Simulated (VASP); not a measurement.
# Eu (Pm-3m) in VASP: further runs

The runs below take Eu through single point, with PBE.

Program: VASP 6.6.1. These are calculated values, not measurements. Logs are shortened: lines on timing, memory, paths and dates and some standing lists are left out, and cuts for length are marked.

**1. The cell of the first run**

The structure is cubic, space group Pm-3m (No. 221). The conventional cell has a = 3.493 Å, b = 3.493 Å, c = 3.493 Å, α = 90.00°, β = 90.00°, γ = 90.00°. Eu (site symmetry m-3m) has 6 Eu at 3.49 Å within 4.6 Å.

This isn't the form of Eu at room conditions, which is bcc.

**2. Single point, PBE, collinear spin, ferromagnetic start**

File INCAR:

```
PREC = Accurate
ENCUT = 520
EDIFF = 1E-7
ISMEAR = -1
SIGMA = 0.05
LREAL = F
LASPH = T
NELM = 150
ALGO = Normal
ISIF = 2
LWAVE = F
LCHARG = F
ISPIN = 2
MAGMOM = 7
LORBIT = 11
LMAXMIX = 6
GGA = PE
NBANDS = 18
```

File KPOINTS:

```
regular mesh
0
Gamma
  11 11 11
```

File POSCAR:

```
Eu
1.0
    3.4929783778      0.0000000000      0.0000000000
    0.0000000000      3.4929783778      0.0000000000
    0.0000000000      0.0000000000      3.4929783778
Eu
1
Direct
    0.0000000000      0.0000000000      0.0000000000
```

Potentials or basis: VASP PAW PBE potentials, release 64 (Eu).

On the command line:

```sh
> cat potpaw_PBE.64/Eu/POTCAR > POTCAR
> mpirun -np 1 vasp_std > vasp.out
```

OUTCAR:

```text
PREC = Accurate
   ENCUT = 520
   EDIFF = 1E-7
   ISMEAR = -1
   LREAL = F
   LASPH = T
   NELM = 150
   ISIF = 2
   ISPIN = 2
   LORBIT = 11
   GGA = PE

 ion  position               nearest neighbor table
   1  0.000  0.000  0.000-

  LATTYP: Found a simple cubic cell.
 ALAT       =     3.4929783778

  Lattice vectors:

 A1 = (   3.4929783778,   0.0000000000,   0.0000000000)
 A2 = (   0.0000000000,   3.4929783778,   0.0000000000)
 A3 = (   0.0000000000,   0.0000000000,   3.4929783778)

Analysis of symmetry for initial positions (statically):
=====================================================================
 Subroutine PRICEL returns:
 Original cell was already a primitive cell.

 Routine SETGRP: Setting up the symmetry group for a
 simple cubic supercell.

 Subroutine GETGRP returns: Found 48 space group operations
 (whereof 48 operations were pure point group operations)
 out of a pool of 48 trial point group operations.

The static configuration has the point symmetry O_h .

Analysis of symmetry for dynamics (positions and initial velocities):
=====================================================================
 Subroutine PRICEL returns:
 Original cell was already a primitive cell.

 Routine SETGRP: Setting up the symmetry group for a
 simple cubic supercell.

 Subroutine GETGRP returns: Found 48 space group operations
 (whereof 48 operations were pure point group operations)
 out of a pool of 48 trial point group operations.

The dynamic configuration has the point symmetry O_h .

Analysis of structural, dynamic, and magnetic symmetry:
=====================================================================
 Subroutine PRICEL returns:
 Original cell was already a primitive cell.

 Routine SETGRP: Setting up the symmetry group for a
 simple cubic supercell.

 Subroutine GETGRP returns: Found 48 space group operations
 (whereof 48 operations were pure point group operations)
 out of a pool of 48 trial point group operations.

The overall configuration has the point symmetry O_h .

 Subroutine INISYM returns: Found 48 space group operations
 (whereof 48 operations are pure point group operations),
 and found     1 'primitive' translations

----------------------------------------------------------------------------------------

                                     Primitive cell

  volume of cell :      42.6175

  direct lattice vectors                    reciprocal lattice vectors
     3.492978378  0.000000000  0.000000000     0.286288632  0.000000000  0.000000000
[... 94 lines left out ...]
   PSTRESS=    0.0 pullay stress
   NELECT =      17.0000    total number of electrons
   NUPDOWN=      -1.0000    fix difference up-down
   EMIN   =  10.00;   EMAX   =-10.00  energy-range for DOS
   EFERMI =   0.00;   METHOD = LEGACY
   ISMEAR =    -1;   SIGMA  =   0.05  broadening in eV -4-tet -1-fermi 0-gaus
   EFERMI_NEDOS =   21; number of points for ismear=-14 and -15
   IALGO  =     38    algorithm
   IMIX   =      4    mixing-type and parameters
     AMIX     =   0.40;   BMIX     =  1.00
     AMIX_MAG =   1.60;   BMIX_MAG =  1.00
  volume/ion in A,a.u.               =      42.62       287.60
  Fermi-wavevector in a.u.,A,eV,Ry     =   1.205115  2.277338 19.759778  1.452303
  Thomas-Fermi vector in A             =   2.340821
   LORBIT       =     11    0 simple, 1 ext, 2 COOP (PROOUT), +10 PAW based schemes
   GGA     = PE    functional components
   LHFCALC =     F    Hartree Fock is set to
   AEXX    =    0.0000 exact exchange contribution
   IVDW    =     0    specifies the selected vdW correction
   LEPSILON=     F    determine dielectric tensor
   LRPA    =     F    only Hartree local field effects (RPA)
 spin polarized calculation
  energy-cutoff  :      520.00
  volume of cell :       42.62
 maximum number of plane-waves:      1189
 NGX is ok and might be reduce to    28
   NGX = 13   NGY = 13   NGZ = 13

 number of electron      16.9999993 magnetization       7.1893765

 Free energy of the ion-electron system (eV)
  ---------------------------------------------------
  ext. energy  EPLUGINS =         0.00000000
  ---------------------------------------------------
  free energy    TOTEN  =       -11.03048403 eV

  energy without entropy =      -11.01846014  energy(sigma->0) =      -11.02447209

 E-fermi :   1.8500     XC(G=0):  -8.7449

 val. band max:        1.8024984245   @ k =   0.3636   0.3636   0.2727
 cond. band min:       1.8587374338   @ k =   0.0909   0.0909   0.0000
 fundamental gap:      0.0562390093
 Fermi energy:         1.8500033471

 spin component 1

 k-point     1 :       0.0000    0.0000    0.0000
  band No.  band energies     occupation
      1     -39.8848      1.00000
      2     -18.3702      1.00000
      3     -18.3702      1.00000
      4     -18.3702      1.00000
      5      -2.1340      1.00000
      6       1.3760      0.99992
[... 493 lines left out ...]
     17       6.8974      0.00000
     18       9.4060      0.00000

 [... further k-points ...]

 spin component 2

 k-point     1 :       0.0000    0.0000    0.0000
  band No.  band energies     occupation
      1     -36.7599      1.00000
      2     -16.0303      1.00000
      3     -16.0303      1.00000
      4     -16.0303      1.00000
      5      -1.5105      1.00000
      6       2.6406      0.00000
[... 493 lines left out ...]
     17       8.2381      0.00000
     18      10.4900      0.00000

 [... further k-points ...]
[... 5 lines left out ...]
  --------------------------------------------------------------------------------------
  -------------------------------------------------------------------------------------
  Total       -0.0582838     -0.0582838     -0.0582838      0.0000000      0.0000000      0.0000000
  in kB       -2.1911415     -2.1911415     -2.1911415      0.0000000      0.0000000      0.0000000
  external PRESSURE =      -2.1911415 kB  Pullay stress =       0.0000000 kB

 VOLUME and BASIS-vectors are now :
 -----------------------------------------------------------------------------
  energy-cutoff  :      520.00
  volume of cell :       42.62
      direct lattice vectors                 reciprocal lattice vectors
     3.492978378  0.000000000  0.000000000     0.286288632  0.000000000  0.000000000
     0.000000000  3.492978378  0.000000000     0.000000000  0.286288632  0.000000000
     0.000000000  0.000000000  3.492978378     0.000000000  0.000000000  0.286288632

 POSITION                                       TOTAL-FORCE (eV/Angst)
 -----------------------------------------------------------------------------------
      0.00000      0.00000      0.00000         0.000000      0.000000      0.000000
 -----------------------------------------------------------------------------------
    total drift:                               -0.000000     -0.000000     -0.000000

  FREE ENERGIE OF THE ION-ELECTRON SYSTEM (eV)
  ---------------------------------------------------
  free  energy   TOTEN  =       -11.0304840317 eV

  energy  without entropy=      -11.0184601395  energy(sigma->0) =      -11.02447209

 total charge

# of ion       s       p       d       f       tot
--------------------------------------------------
    1        2.081   5.705   0.334   6.661  14.782

 magnetization (x)

# of ion       s       p       d       f       tot
--------------------------------------------------
    1        0.004  -0.107   0.138   6.657   6.692
```

stdout:

```text
POSCAR found type information on POSCAR Eu
 POSCAR found :  1 types and       1 ions
 scaLAPACK will be used
 LDA part: xc-table for (Slater+PW92), standard interpolation
 POSCAR, INCAR and KPOINTS ok, starting setup
 FFT: planning ... GRIDC
 FFT: planning ... GRID_SOFT
 FFT: planning ... GRID
 WAVECAR not read
 entering main loop
```

Run time: 57 s. Hardware: 1 thread of Intel Xeon 6975P-C (Granite Rapids), shared host; peak memory 0.22 GiB.

What came out:

* Free energy: -11.0305 eV
* Pressure: -0.2 GPa
* Net moment: 7.19 μB per cell
* Site moments: Eu +6.69 μB
* Valence electrons inside the program's atomic spheres: Eu 14.78

Caveat: spin-orbit coupling is left out, which moves the levels of the heavy elements; semilocal functionals describe open f shells poorly, which spoils levels, moments and volumes. The state reached can hang on the start; a lower one may exist.

**3. Single point, PBE, collinear spin, ferromagnetic start**

File INCAR:

```
SYSTEM = Eu
  ALGO = Normal
  EDIFF = 1E-6
  ENCUT = 520
  GGA = PE
  ISIF = 2
  ISMEAR = -1
  ISPIN = 2
  LASPH = .TRUE.
  LCHARG = .TRUE.
  LELF = .TRUE.
  LMAXMIX = 6
  LORBIT = 11
  LREAL = .FALSE.
  LVHAR = .TRUE.
  LWAVE = .FALSE.
  MAGMOM = 7
  NBANDS = 18
  NELM = 150
  PREC = Accurate
  SIGMA = 0.05
```

File KPOINTS:

```
k-points
0
G
  11 11 11
  0 0 0
```

POSCAR is that of step 2.

Potentials or basis: VASP PAW PBE potentials, release 64 (Eu).

On the command line:

```sh
> cat potpaw_PBE.64/Eu/POTCAR > POTCAR
> mpirun -np 1 vasp_std > vasp.out
```

OUTCAR:

```text
SYSTEM = Eu
   EDIFF = 1E-6
   ENCUT = 520
   GGA = PE
   ISIF = 2
   ISMEAR = -1
   ISPIN = 2
   LASPH = .TRUE.
   LORBIT = 11
   LREAL = .FALSE.
   NELM = 150
   PREC = Accurate

 ion  position               nearest neighbor table
   1  0.000  0.000  0.000-

  LATTYP: Found a simple cubic cell.
 ALAT       =     3.4929783778

  Lattice vectors:

 A1 = (   3.4929783778,   0.0000000000,   0.0000000000)
 A2 = (   0.0000000000,   3.4929783778,   0.0000000000)
 A3 = (   0.0000000000,   0.0000000000,   3.4929783778)

Analysis of symmetry for initial positions (statically):
=====================================================================
 Subroutine PRICEL returns:
 Original cell was already a primitive cell.

 Routine SETGRP: Setting up the symmetry group for a
 simple cubic supercell.

 Subroutine GETGRP returns: Found 48 space group operations
 (whereof 48 operations were pure point group operations)
 out of a pool of 48 trial point group operations.

The static configuration has the point symmetry O_h .

Analysis of symmetry for dynamics (positions and initial velocities):
=====================================================================
 Subroutine PRICEL returns:
 Original cell was already a primitive cell.

 Routine SETGRP: Setting up the symmetry group for a
 simple cubic supercell.

 Subroutine GETGRP returns: Found 48 space group operations
 (whereof 48 operations were pure point group operations)
 out of a pool of 48 trial point group operations.

The dynamic configuration has the point symmetry O_h .

Analysis of structural, dynamic, and magnetic symmetry:
=====================================================================
 Subroutine PRICEL returns:
 Original cell was already a primitive cell.

 Routine SETGRP: Setting up the symmetry group for a
 simple cubic supercell.

 Subroutine GETGRP returns: Found 48 space group operations
 (whereof 48 operations were pure point group operations)
 out of a pool of 48 trial point group operations.

The overall configuration has the point symmetry O_h .

 Subroutine INISYM returns: Found 48 space group operations
 (whereof 48 operations are pure point group operations),
 and found     1 'primitive' translations

[... 123 lines left out ...]
 spin polarized calculation
  energy-cutoff  :      520.00
  volume of cell :       42.62
 maximum number of plane-waves:      1189
 NGX is ok and might be reduce to    28
   NGX = 13   NGY = 13   NGZ = 13

 number of electron      16.9999993 magnetization       7.1894036

 Free energy of the ion-electron system (eV)
  ---------------------------------------------------
  ext. energy  EPLUGINS =         0.00000000
  ---------------------------------------------------
  free energy    TOTEN  =       -11.03048368 eV

  energy without entropy =      -11.01845989  energy(sigma->0) =      -11.02447178

 E-fermi :   1.8499     XC(G=0):  -8.7450

 val. band max:        1.8024490561   @ k =   0.3636   0.3636   0.2727
 cond. band min:       1.8585918554   @ k =   0.0909   0.0909   0.0000
 fundamental gap:      0.0561427993
 Fermi energy:         1.8499002899

 spin component 1

 k-point     1 :       0.0000    0.0000    0.0000
  band No.  band energies     occupation
      1     -39.8851      1.00000
      2     -18.3705      1.00000
      3     -18.3705      1.00000
      4     -18.3705      1.00000
      5      -2.1341      1.00000
      6       1.3757      0.99992
[... 493 lines left out ...]
     17       6.8973      0.00000
     18       9.4059      0.00000

 [... further k-points ...]

 spin component 2

 k-point     1 :       0.0000    0.0000    0.0000
  band No.  band energies     occupation
      1     -36.7600      1.00000
      2     -16.0305      1.00000
      3     -16.0305      1.00000
      4     -16.0305      1.00000
      5      -1.5106      1.00000
      6       2.6404      0.00000
[... 493 lines left out ...]
     17       8.2381      0.00000
     18      10.4900      0.00000

 [... further k-points ...]
[... 5 lines left out ...]
  --------------------------------------------------------------------------------------
  -------------------------------------------------------------------------------------
  Total       -0.0489885     -0.0489885     -0.0489885     -0.0000000      0.0000000     -0.0000000
  in kB       -1.8416903     -1.8416903     -1.8416903     -0.0000000      0.0000000     -0.0000000
  external PRESSURE =      -1.8416903 kB  Pullay stress =       0.0000000 kB

 VOLUME and BASIS-vectors are now :
 -----------------------------------------------------------------------------
  energy-cutoff  :      520.00
  volume of cell :       42.62
      direct lattice vectors                 reciprocal lattice vectors
     3.492978378  0.000000000  0.000000000     0.286288632  0.000000000  0.000000000
     0.000000000  3.492978378  0.000000000     0.000000000  0.286288632  0.000000000
     0.000000000  0.000000000  3.492978378     0.000000000  0.000000000  0.286288632

 POSITION                                       TOTAL-FORCE (eV/Angst)
 -----------------------------------------------------------------------------------
      0.00000      0.00000      0.00000         0.000000      0.000000      0.000000
 -----------------------------------------------------------------------------------
    total drift:                               -0.000000     -0.000000     -0.000000

  FREE ENERGIE OF THE ION-ELECTRON SYSTEM (eV)
  ---------------------------------------------------
  free  energy   TOTEN  =       -11.0304836753 eV

  energy  without entropy=      -11.0184598887  energy(sigma->0) =      -11.02447178

 total charge

# of ion       s       p       d       f       tot
--------------------------------------------------
    1        2.082   5.705   0.334   6.661  14.782

 magnetization (x)

# of ion       s       p       d       f       tot
--------------------------------------------------
    1        0.004  -0.107   0.138   6.657   6.692
```

OSZICAR:

```text
N       E                     dE             d eps       ncg     rms          rms(c)
DAV:   1     0.104787545086E+03    0.10479E+03   -0.66942E+03  4956   0.418E+03
DAV:   2     0.802445862752E+01   -0.96763E+02   -0.86060E+02  5148   0.272E+02
DAV:   3    -0.699582198980E+01   -0.15020E+02   -0.14709E+02  6056   0.101E+02
DAV:   4    -0.864617230197E+01   -0.16504E+01   -0.16408E+01  7916   0.252E+01
DAV:   5    -0.872941228173E+01   -0.83240E-01   -0.83136E-01  7008   0.671E+00    0.286E+01
DAV:   6    -0.122203716057E+02   -0.34910E+01   -0.29524E+00  5640   0.171E+01    0.196E+01
DAV:   7    -0.110702970426E+02    0.11501E+01   -0.16216E+00  6160   0.228E+01    0.117E+01
DAV:   8    -0.110436672311E+02    0.26630E-01   -0.94288E-01  5796   0.213E+01    0.571E+00
DAV:   9    -0.110465022160E+02   -0.28350E-02   -0.11902E-01  7068   0.619E+00    0.283E+00
DAV:  10    -0.110299992022E+02    0.16503E-01   -0.29598E-02  6390   0.305E+00    0.186E+00
DAV:  11    -0.110319599145E+02   -0.19607E-02   -0.75498E-03  7480   0.136E+00    0.190E+00
DAV:  12    -0.110302772653E+02    0.16826E-02   -0.37355E-03  7034   0.100E+00    0.789E-01
DAV:  13    -0.110304419478E+02   -0.16468E-03   -0.15923E-03  6818   0.711E-01    0.271E-01
DAV:  14    -0.110305047520E+02   -0.62804E-04   -0.24296E-04  6304   0.206E-01    0.278E-01
DAV:  15    -0.110304804958E+02    0.24256E-04   -0.11182E-04  6664   0.210E-01    0.712E-02
DAV:  16    -0.110304827771E+02   -0.22813E-05   -0.65762E-06  6722   0.307E-02    0.229E-02
DAV:  17    -0.110304836753E+02   -0.89817E-06   -0.59045E-07  3586   0.767E-03
   1 F= -.11030484E+02 E0= -.11024472E+02  d E =-.120238E-01  mag=     7.1893
```

Wall time 56 s (1 thread of Intel Xeon 6975P-C (Granite Rapids), shared host); peak memory 0.23 GiB.

Results:

```
Free energy                                           : -11.0305 eV
Pressure                                              : -0.2 GPa
Net moment                                            : 7.19 μB per cell
Site moments                                          : Eu +6.69 μB
Valence electrons inside the program's atomic spheres : Eu 14.78
```

Caveat: spin-orbit coupling is left out, which moves the levels of the heavy elements; semilocal functionals describe open f shells poorly, which spoils levels, moments and volumes. The state reached can hang on the start; a lower one may exist.
